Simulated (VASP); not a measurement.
# SrNi3 (Pm-3m) in VASP: notebook, part 3 of 3

VASP 6.6.1. The steps go on from the part before.

## 5. Single point, PBE, collinear spin, ferromagnetic start (15.62 Å³/atom)

This run uses another cell than the first one, of 15.62 Å³/atom.

The input, INCAR:

```
SYSTEM = SrNi3
PREC = Accurate
ENCUT = 520
EDIFF = 1E-6
ISMEAR = 0
SIGMA = 0.05
LREAL = .False.
LASPH = .True.
NELM = 150
ALGO = Fast
ISIF = 2
LWAVE = .False.
LCHARG = .True.
ISPIN = 2
MAGMOM = 0 0.44 0.44 0.44
LORBIT = 11
LMAXMIX = 4
GGA = PE
LELF = .True.
LVHAR = .True.
NBANDS = 32
```

The input, KPOINTS:

```
Automatic mesh
0
Gamma
  8 8 8
  0 0 0
```

The input, POSCAR:

```
SrNi3
1.0
    3.9678359601      0.0000000000      0.0000000000
    0.0000000000      3.9678359601      0.0000000000
    0.0000000000      0.0000000000      3.9678359601
Sr Ni
1 3
Direct
    0.0000000000      0.0000000000      0.0000000000
    0.0000000000      0.5000000000      0.5000000000
    0.5000000000      0.5000000000      0.0000000000
    0.5000000000      0.0000000000      0.5000000000
```

Potentials or basis: VASP PAW PBE potentials, release 64 (Sr_sv, Ni).

Launch:

```
$ cat potpaw_PBE.64/Sr_sv/POTCAR potpaw_PBE.64/Ni/POTCAR > POTCAR
$ mpirun -np 1 vasp_std > vasp.out
```

OUTCAR:

```text
SYSTEM = SrNi3
   PREC = Accurate
   ENCUT = 520
   EDIFF = 1E-6
   ISMEAR = 0
   LREAL = .False.
   LASPH = .True.
   NELM = 150
   ISIF = 2
   ISPIN = 2
   LORBIT = 11
   GGA = PE

 ion  position               nearest neighbor table
   1  0.000  0.000  0.000-   2 2.81   3 2.81   4 2.81   2 2.81   4 2.81   2 2.81   3 2.81   2 2.81
                             3 2.81   4 2.81   4 2.81   3 2.81
   2  0.000  0.500  0.500-   1 2.81   3 2.81   4 2.81   1 2.81   3 2.81   1 2.81   4 2.81   1 2.81
                             3 2.81   4 2.81   3 2.81   4 2.81
   3  0.500  0.500  0.000-   1 2.81   2 2.81   4 2.81   2 2.81   4 2.81   1 2.81   4 2.81   4 2.81
                             1 2.81   2 2.81   2 2.81   1 2.81
   4  0.500  0.000  0.500-   1 2.81   2 2.81   3 2.81   1 2.81   3 2.81   2 2.81   3 2.81   3 2.81
                             1 2.81   2 2.81   1 2.81   2 2.81

  LATTYP: Found a simple cubic cell.
 ALAT       =     3.9678359601

  Lattice vectors:

 A1 = (   3.9678359601,   0.0000000000,   0.0000000000)
 A2 = (   0.0000000000,   3.9678359601,   0.0000000000)
 A3 = (   0.0000000000,   0.0000000000,   3.9678359601)

Analysis of symmetry for initial positions (statically):
=====================================================================
 Subroutine PRICEL returns:
 Original cell was already a primitive cell.

 Routine SETGRP: Setting up the symmetry group for a
 simple cubic supercell.

 Subroutine GETGRP returns: Found 48 space group operations
 (whereof 48 operations were pure point group operations)
 out of a pool of 48 trial point group operations.

The static configuration has the point symmetry O_h .

Analysis of symmetry for dynamics (positions and initial velocities):
=====================================================================
 Subroutine PRICEL returns:
 Original cell was already a primitive cell.

 Routine SETGRP: Setting up the symmetry group for a
 simple cubic supercell.

 Subroutine GETGRP returns: Found 48 space group operations
 (whereof 48 operations were pure point group operations)
 out of a pool of 48 trial point group operations.

[... 172 lines left out ...]
 fundamental gap:      0.0138432169
 Fermi energy:         5.8427185066

 spin component 1

 k-point     1 :       0.0000    0.0000    0.0000
  band No.  band energies     occupation
      1     -27.7171      1.00000
      2      -9.8939      1.00000
      3      -9.8939      1.00000
      4      -9.8939      1.00000
      5      -0.2862      1.00000
      6       2.7881      1.00000
[... 829 lines left out ...]
     31      16.8609      0.00000
     32      19.1446      0.00000

 [... further k-points ...]

 spin component 2

 k-point     1 :       0.0000    0.0000    0.0000
  band No.  band energies     occupation
      1     -27.7344      1.00000
      2      -9.9163      1.00000
      3      -9.9163      1.00000
      4      -9.9163      1.00000
      5      -0.3032      1.00000
      6       2.9688      1.00000
[... 829 lines left out ...]
     31      16.8755      0.00000
     32      19.1693      0.00000

 [... further k-points ...]

------------------------ aborting loop because EDIFF is reached ----------------------------------------

  FORCE on cell =-STRESS in cart. coord.  units (eV):
  Direction    XX          YY          ZZ          XY          YZ          ZX
  --------------------------------------------------------------------------------------
  -------------------------------------------------------------------------------------
  Total        0.8797307      0.8797307      0.8797307      0.0000000      0.0000000      0.0000000
  in kB       22.5631213     22.5631213     22.5631213      0.0000000      0.0000000      0.0000000
  external PRESSURE =      22.5631213 kB  Pullay stress =       0.0000000 kB

 VOLUME and BASIS-vectors are now :
 -----------------------------------------------------------------------------
  energy-cutoff  :      520.00
  volume of cell :       62.47
      direct lattice vectors                 reciprocal lattice vectors
     3.967835960  0.000000000  0.000000000     0.252026548  0.000000000  0.000000000
     0.000000000  3.967835960  0.000000000     0.000000000  0.252026548  0.000000000
     0.000000000  0.000000000  3.967835960     0.000000000  0.000000000  0.252026548

 POSITION                                       TOTAL-FORCE (eV/Angst)
 -----------------------------------------------------------------------------------
      0.00000      0.00000      0.00000         0.000000      0.000000      0.000000
      0.00000      1.98392      1.98392         0.000000      0.000000      0.000000
      1.98392      1.98392      0.00000         0.000000      0.000000      0.000000
      1.98392      0.00000      1.98392         0.000000      0.000000      0.000000
 -----------------------------------------------------------------------------------
    total drift:                                0.000000      0.000000     -0.000000

  FREE ENERGIE OF THE ION-ELECTRON SYSTEM (eV)
  ---------------------------------------------------
  free  energy   TOTEN  =       -16.2681973675 eV

  energy  without entropy=      -16.2628717776  energy(sigma->0) =      -16.26553457

 total charge

# of ion       s       p       d       tot
------------------------------------------
    1        2.072   5.764   0.471   8.307
    2        0.455   0.257   8.392   9.104
    3        0.455   0.257   8.392   9.104
    4        0.455   0.257   8.392   9.104
--------------------------------------------------
tot          3.437   6.536  25.647  35.619

 magnetization (x)

# of ion       s       p       d       tot
------------------------------------------
    1        0.001  -0.008  -0.020  -0.027
    2       -0.005  -0.005   0.401   0.390
    3       -0.005  -0.005   0.401   0.390
    4       -0.005  -0.005   0.401   0.390
--------------------------------------------------
tot         -0.015  -0.024   1.183   1.144
```

OSZICAR:

```text
N       E                     dE             d eps       ncg     rms          rms(c)
DAV:   1     0.291738210675E+03    0.29174E+03   -0.17946E+04  4480   0.155E+03
[... 11 lines left out ...]
RMM:  13    -0.162685488303E+02    0.93827E-03   -0.11298E-03  6077   0.203E-01    0.341E-01
RMM:  14    -0.162681845309E+02    0.36430E-03   -0.78754E-04  5967   0.186E-01    0.107E-01
RMM:  15    -0.162681843751E+02    0.15581E-06   -0.27753E-04  6323   0.755E-02    0.281E-02
RMM:  16    -0.162681910372E+02   -0.66622E-05   -0.88999E-05  6896   0.408E-02    0.469E-02
RMM:  17    -0.162681969495E+02   -0.59123E-05   -0.28142E-05  6841   0.213E-02    0.294E-02
RMM:  18    -0.162681980308E+02   -0.10813E-05   -0.89568E-06  5695   0.128E-02    0.212E-02
RMM:  19    -0.162681973675E+02    0.66337E-06   -0.53740E-06  5522   0.164E-02
   1 F= -.16268197E+02 E0= -.16265535E+02  d E =-.532559E-02  mag=     1.0776
```

stdout:

```text
POSCAR found type information on POSCAR SrNi
 POSCAR found :  2 types and       4 ions
 scaLAPACK will be used
 LDA part: xc-table for (Slater+PW92), standard interpolation
 POSCAR, INCAR and KPOINTS ok, starting setup
 FFT: planning ... GRIDC
 FFT: planning ... GRID_SOFT
 FFT: planning ... GRID
 WAVECAR not read
 entering main loop
WARNING in EDDRMM: call to ZHEGV failed, returncode =   8  4      8
WARNING in EDDRMM: call to ZHEGV failed, returncode =   6  3      9
```

Run time: 2.7 min. Hardware: 1 thread of Intel Xeon Platinum 8488C (Sapphire Rapids), shared host; peak memory 0.25 GiB.

What came out:

| Quantity | Value |
| --- | --- |
| Free energy | -16.2682 eV |
| Pressure | 2.3 GPa |
| Net moment | 1.08 μB per cell |
| Site moments | Sr -0.03; Ni +0.39 μB |
| Valence electrons inside the program's atomic spheres | Sr 8.31; Ni 9.10 |

Levels at points of the mesh, in eV from the Fermi level:
Spin up:
| k point | band 18 | band 19 | band 20 | band 21 | band 22 | band 23 |
| --- | --- | --- | --- | --- | --- | --- |
| (0.00, 0.00, 0.00) | -0.30 | -0.30 | -0.30 | 3.24 | 3.24 | 3.51 |
| (0.50, 0.00, 0.00) | -0.85 | -0.85 | -0.49 | -0.30 | 2.75 | 2.75 |
| (0.50, 0.50, 0.00) | -0.91 | -0.86 | -0.78 | -0.21 | 1.27 | 1.27 |
| (0.50, 0.50, 0.50) | -0.38 | -0.38 | -0.06 | 1.76 | 1.76 | 1.76 |
Spin down:
| k point | band 15 | band 16 | band 17 | band 18 | band 19 | band 20 | band 21 | band 22 | band 23 | band 24 |
| --- | --- | --- | --- | --- | --- | --- | --- | --- | --- | --- |
| (0.00, 0.00, 0.00) | -0.27 | -0.27 | 0.05 | 0.30 | 0.30 | 0.30 | 3.40 | 3.40 | 3.49 | 3.49 |
| (0.50, 0.00, 0.00) | -0.69 | -0.63 | -0.56 | -0.50 | -0.50 | -0.20 | 0.31 | 2.82 | 2.82 | 3.21 |
| (0.50, 0.50, 0.00) | -0.97 | -0.73 | -0.66 | -0.66 | -0.52 | -0.29 | -0.19 | 1.57 | 1.57 | 4.06 |
| (0.50, 0.50, 0.50) | -0.67 | -0.67 | -0.09 | 0.14 | 0.14 | 0.14 | 2.11 | 2.11 | 2.11 | 2.59 |

## 6. Single point, PBE, collinear spin, ferromagnetic start

The input, INCAR:

```
SYSTEM = SrNi3
  PREC = Accurate
  ENCUT = 520
  EDIFF = 1E-7
  ISMEAR = 0
  SIGMA = 0.05
  LREAL = .FALSE.
  LASPH = .TRUE.
  NELM = 150
  ALGO = Fast
  ISIF = 2
  LWAVE = .FALSE.
  LCHARG = .FALSE.
  ISPIN = 2
  MAGMOM = 0 0.44 0.44 0.44
  LORBIT = 11
  LMAXMIX = 4
  GGA = PE
  NBANDS = 32
```

The input, KPOINTS:

```
regular mesh
0
G
  8 8 8
  0 0 0
```

The input, POSCAR:

```
SrNi3
1.0
    3.9946464758      0.0000000000      0.0000000000
    0.0000000000      3.9946464758      0.0000000000
    0.0000000000      0.0000000000      3.9946464758
Sr Ni
1 3
Direct
    0.0000000000      0.0000000000      0.0000000000
    0.0000000000      0.5000000000      0.5000000000
    0.5000000000      0.5000000000      0.0000000000
    0.5000000000      0.0000000000      0.5000000000
```

Potentials or basis: VASP PAW PBE potentials, release 64 (Sr_sv, Ni).

Launch:

```
$ cat potpaw_PBE.64/Sr_sv/POTCAR potpaw_PBE.64/Ni/POTCAR > POTCAR
$ mpirun -np 1 vasp_std > vasp.out
```

OUTCAR:

```text
SYSTEM = SrNi3
   PREC = Accurate
   ENCUT = 520
   EDIFF = 1E-7
   ISMEAR = 0
   LREAL = .FALSE.
   LASPH = .TRUE.
   NELM = 150
   ISIF = 2
   ISPIN = 2
   LORBIT = 11
   GGA = PE

 ion  position               nearest neighbor table
   1  0.000  0.000  0.000-   2 2.82   3 2.82   4 2.82   2 2.82   4 2.82   2 2.82   3 2.82   2 2.82
                             3 2.82   4 2.82   4 2.82   3 2.82
   2  0.000  0.500  0.500-   1 2.82   3 2.82   4 2.82   1 2.82   3 2.82   1 2.82   4 2.82   1 2.82
                             3 2.82   4 2.82   3 2.82   4 2.82
   3  0.500  0.500  0.000-   1 2.82   2 2.82   4 2.82   2 2.82   4 2.82   1 2.82   4 2.82   4 2.82
                             1 2.82   2 2.82   2 2.82   1 2.82
   4  0.500  0.000  0.500-   1 2.82   2 2.82   3 2.82   1 2.82   3 2.82   2 2.82   3 2.82   3 2.82
                             1 2.82   2 2.82   1 2.82   2 2.82

[... 1916 lines left out ...]

 POSITION                                       TOTAL-FORCE (eV/Angst)
 -----------------------------------------------------------------------------------
      0.00000      0.00000      0.00000         0.000000      0.000000      0.000000
      0.00000      1.99732      1.99732         0.000000      0.000000      0.000000
      1.99732      1.99732      0.00000         0.000000      0.000000      0.000000
      1.99732      0.00000      1.99732         0.000000      0.000000      0.000000
 -----------------------------------------------------------------------------------
    total drift:                                0.000000      0.000000     -0.000000

  FREE ENERGIE OF THE ION-ELECTRON SYSTEM (eV)
  ---------------------------------------------------
  free  energy   TOTEN  =       -16.2789454564 eV

  energy  without entropy=      -16.2734376850  energy(sigma->0) =      -16.27619157

 total charge

# of ion       s       p       d       tot
------------------------------------------
    1        2.070   5.763   0.453   8.286
    2        0.450   0.248   8.387   9.086
    3        0.450   0.248   8.387   9.086
    4        0.450   0.248   8.387   9.086
--------------------------------------------------
tot          3.420   6.508  25.615  35.542

 magnetization (x)

# of ion       s       p       d       tot
------------------------------------------
    1        0.001  -0.008  -0.020  -0.028
    2       -0.006  -0.006   0.404   0.392
    3       -0.006  -0.006   0.404   0.392
    4       -0.006  -0.006   0.404   0.392
--------------------------------------------------
tot         -0.016  -0.025   1.191   1.149
```

Wall time 3 min (1 thread of Intel Xeon Platinum 8488C (Sapphire Rapids), shared host); peak memory 0.26 GiB.

Results:

- Free energy: -16.2789 eV
- Pressure: 0.6 GPa
- Net moment: 1.08 μB per cell
- Site moments: Sr -0.03; Ni +0.39 μB
- Valence electrons inside the program's atomic spheres: Sr 8.29; Ni 9.09

## 7. Summary

| spin | cell | gap on the mesh (eV) | pressure (GPa) | moment (μB) |
| --- | --- | --- | --- | --- |
| off | a = 3.995 Å, 4 atoms | none | 0.5 | - |
| collinear, ferromagnetic start | a = 3.920 Å, 4 atoms | none | 5.7 | 1.08 |
| collinear, ferromagnetic start | a = 3.941 Å, 4 atoms | none | 4.0 | 1.08 |
| collinear, ferromagnetic start | a = 3.968 Å, 4 atoms | none | 2.3 | 1.08 |
| collinear, ferromagnetic start | a = 3.995 Å, 4 atoms | none | 0.6 | 1.08 |

Alike in all rows: task single point; level PBE; potentials or basis VASP PAW PBE potentials, release 64 (Sr_sv, Ni); k mesh 8 × 8 × 8; cutoff (eV) 520; smearing gaussian 0.05 eV.

Caveats: the cell stands under pressure (at least some runs).

Absolute energies hang on the potentials; compare differences alone.
